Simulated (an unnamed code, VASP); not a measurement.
# Two plane-wave programs on Pd

File POSCAR:

```
Pd
1.0
    2.7496501755      0.0000000000      0.0000000000
   -1.3748250878      2.3812669035      0.0000000000
    0.0000000000      0.0000000000      4.4901787366
Pd
2
Direct
    0.3333333333      0.6666666667      0.2500000000
    0.6666666667      0.3333333333      0.7500000000
```

Contents of INCAR.step1:

```
PREC = Accurate ; ENCUT = 550
ISMEAR = 0 ; SIGMA = 0.1
LREAL = False ; LASPH = True
NELM = 120 ; NBANDS = 17
GGA = PE ; ALGO = Normal
EDIFF = 1E-5 ; LWAVE = True
LCHARG = False ; GGA_COMPAT = False
```

Contents of INCAR.step2:

```
PREC = Accurate ; ENCUT = 550
EDIFF = 1E-6 ; ISMEAR = 0
SIGMA = 0.1 ; LREAL = False
LASPH = True ; NELM = 120
ALGO = Normal ; ISIF = 2
LWAVE = False ; LCHARG = True
METAGGA = R2SCAN ; LMIXTAU = True
LELF = True ; LVHAR = True
NBANDS = 17 ; ISTART = 1
GGA_COMPAT = False
```

The input KPOINTS:

```
regular mesh
0
Gamma
  9 9 4
```

Input for the unnamed code:

```yaml
crystal:
  lattice:
    - [2.7496501755, 0.0, 0.0]
    - [-1.3748250878, 2.3812669035, 0.0]
    - [0.0, 0.0, 4.4901787366]
  atoms:
    - { symbol: Pd, position: [0.3333333333, 0.6666666667, 0.25] }
    - { symbol: Pd, position: [0.6666666667, 0.3333333333, 0.75] }
basis:
  ecutwfc: 500
kpoints:
  mp_grid: { grid: [9, 9, 4] }
hamiltonian:
  xc: r2scan
  pseudopotentials: { kind: paw, paw: { folder: soft_1 } }
scf:
  occupations: { method: gaussian, width: 0.1 }
output:
  forces: true
  stress: true
  eigenvalues: true
```

Alike in both runs: task single point; functional r2SCAN; k mesh 9 × 9 × 4; occupations gaussian, width 0.1 eV; no spin polarisation.

|  | VASP | unnamed code |
| --- | --- | --- |
| version | VASP 6.6.1 | unnamed code |
| potentials or method | VASP PAW PBE potentials, release 64 (Pd) | scalar-relativistic, plane waves, PAW |
| plane-wave cutoff (eV) | 550 | 500 |
| valence electrons in the cell | 20 | 36 |

|  | VASP | unnamed code | unnamed code less VASP |
| --- | --- | --- | --- |
| gap on the k mesh at the Fermi level (eV) | none | none | - |
| pressure (GPa) | 4.6 | 4.4 | -0.28 |
| traceless stress, the component that is largest in VASP (GPa) | 2.09 | 2.00 | -0.084 |

VASP's potentials were made for PBE, not for r2SCAN. A gap of «none» marks a metal or a gap that the smearing closes. VASP's potentials hold 20 valence electrons a cell and the unnamed code's 36, so a difference there can come from the potentials and not from the codes.

Time and hardware:

- unnamed code: 3.8 s of wall time on 2 threads of an AMD EPYC 7571, started by `dft run input.yaml --threads 2 --pin off --max-ram 5120MiB --backend cpu --events-out ev --progress --plain --runs-dir out`.

Each run was timed once on a host shared with other jobs, which can slow it. A run may also have computed things that aren't shown. The unnamed code was a development build. These times show the scale of the cost.
